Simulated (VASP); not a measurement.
Input of a VASP 6.6.1 run:

The input INCAR:

```
ALGO = Normal
EDIFF = 1E-6
ENCUT = 500
GGA = PE
GGA_COMPAT = F
ISIF = 2
ISMEAR = 0
LASPH = T
LCHARG = T
LELF = T
LREAL = F
LVHAR = T
LWAVE = F
NBANDS = 64
NELM = 120
PREC = Accurate
SIGMA = 0.05
```

File KPOINTS:

```
k-points
0
Gamma
  9 9 1
```

Contents of POSCAR:

```
WSe2
1.0
    3.3204748274      0.0000000000      0.0000000000
   -1.6602374137      2.8756155532      0.0000000000
    0.0000000000      0.0000000000     38.6329385217
W Se
4 8
Direct
    0.6666666667      0.3333333333      0.9016854541
    0.6666666667      0.3333333333      0.2952336314
    0.3333333333      0.6666666667      0.7047666498
    0.3333333333      0.6666666667      0.0983135213
    0.3333333333      0.6666666667      0.9485068839
    0.3333333333      0.6666666667      0.3386743533
    0.6666666667      0.3333333333      0.7482131652
    0.6666666667      0.3333333333      0.1417587154
    0.3333333333      0.6666666667      0.8548673765
    0.3333333333      0.6666666667      0.2517872982
    0.6666666667      0.3333333333      0.6613257443
    0.6666666667      0.3333333333      0.0548681941
```

Potentials or basis: VASP PAW PBE potentials, release 64 (W_sv, Se).

Launch:

```bash
$ cat potpaw_PBE.64/W_sv/POTCAR potpaw_PBE.64/Se/POTCAR > POTCAR
$ mpirun -np 1 vasp_std > vasp.out
```

Task: What does it give for the band gap on the k mesh?

Result: 1.27 eV (least direct gap 1.39 eV).

Task: What does it give for the largest force?

Result: 1.825 eV/Å.

Forces in eV/Å, atoms in the order of the input:
```
W    0.000  0.000  0.001
W    0.000  0.000  0.000
W    0.000  0.000 -0.001
W    0.000  0.000  0.000
Se   0.000  0.000 -1.825
Se   0.000  0.000  0.043
Se   0.000  0.000  0.042
Se   0.000  0.000  0.043
Se   0.000  0.000  1.824
Se   0.000  0.000 -0.043
Se   0.000  0.000 -0.043
Se   0.000  0.000 -0.043
```

Caveat: the cell differs from its parent crystal (atoms displaced along a vibrational mode); there is no dipole correction, which matters where the two faces differ; spin-orbit coupling is left out, which moves the levels of the heavy elements.

Timing: the PBE single point behind this (12 atoms in its input) took 7.1 min on one MPI rank of virtual AMD Turin. The host was shared with other jobs, which can slow a run.
